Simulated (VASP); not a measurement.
Runs of VASP 6.6.1 on AgI. The structure is that of space group F-43m (No. 216), or close to it. The cells are those of the table. 

| spin | cell | k mesh | pressure (GPa) | moment (μB) |
| --- | --- | --- | --- | --- |
| off | a = 4.577 Å, angles 60.0°, 2 atoms | 10 × 10 × 10 | -0.4 | - |
| non-collinear, zero start, SOC | a = 4.515 Å, angles 60.0°, 2 atoms | 6 × 6 × 6 | (a) | 0.00 |
| non-collinear, zero start, SOC | a = 4.577 Å, angles 60.0°, 2 atoms | 8 × 8 × 8 | -0.4 | 0.00 |
| non-collinear, zero start, SOC | a = 4.652 Å, angles 60.0°, 2 atoms | 6 × 6 × 6 | -1.7 | 0.00 |
| non-collinear, zero start, SOC | a = 4.577 Å, angles 60.0°, 2 atoms | 6 × 6 × 6 | -0.4 | 0.00 |

Alike in all rows: task single point; level PBEsol; potentials or basis VASP PAW PBE potentials, release 64 (Ag, I); cutoff (eV) 500; smearing gaussian 0.05 eV.

Problem. Estimate the missing entries.

Solution. (a) 1.1.

Caveats: the PAW data sets were made with another functional, which shifts forces and pressure a little.

Wall time of the runs with 2 atoms in the input: PBEsol single point, 24 s; PBEsol single point with spin-orbit coupling (4 runs), 67 s to 2.2 min each. They ran on one MPI rank of Intel Xeon 6975P-C (Granite Rapids). This isn't a like-for-like benchmark. The hosts were shared with other jobs.
